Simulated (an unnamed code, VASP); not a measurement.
# Two plane-wave programs on Li

```
Li
1.0
     2.33298   -4.31761   -0.04297
     2.48555    4.40573    0.01018
    -0.03856    0.03611    5.91379
Li
6
Direct
  0.63456 0.32616 0.22642
  0.65648 0.33736 0.78117
  0.34647 0.69955 0.25997
  0.36809 0.67284 0.74608
  0.97164 0.94993 0.52111
  0.02276 0.01416 0.96525
```

Change from the starting cell: cell x2, atoms moved at random (sigma 0.1 Å) and cell strained at random (1.5 %), then relaxed without symmetry.

Alike in both runs: task relaxation of cell and atoms; functional PBE; k mesh 6 × 6 × 4; occupations gaussian, width 0.2 eV; no spin polarisation.

|  | VASP | unnamed code |
| --- | --- | --- |
| version | VASP 6.6.1 | unnamed code |
| potentials or method | VASP PAW PBE potentials, release 64 (Li_sv) | scalar-relativistic, plane waves, PAW |
| plane-wave cutoff (eV) | 600 | 420 |
| valence electrons in the cell | 18 | 18 |

```csv
,VASP,unnamed code,unnamed code less VASP
"gap on the k mesh at the Fermi level, each at its own relaxed structure (eV)",none,none,-
relaxed volume (Å³/atom),20.05,20.33,+0.285
relaxed length of the cell vector where the two differ most in proportion (Å),5.730,5.959,+0.2292
```

A gap of «none» marks a metal or a gap that the smearing closes.

Noted on VASP's run: the cutoff is under 1.25 times that of the potentials, so the pressure is a little rough.

Cost of the runs:

- unnamed code: 63 s of wall time on 1 thread of an Intel Xeon Platinum 8488C (Sapphire Rapids), started by `dft run input.yaml --threads 1 --pin off --max-ram 2560MiB --backend cpu --events-out ev --progress --plain --runs-dir out`.

Each time is that of a single run on a shared host, so it is rough. The unnamed code's time covers its whole relaxation, of 7 steps. The unnamed code was a development build.
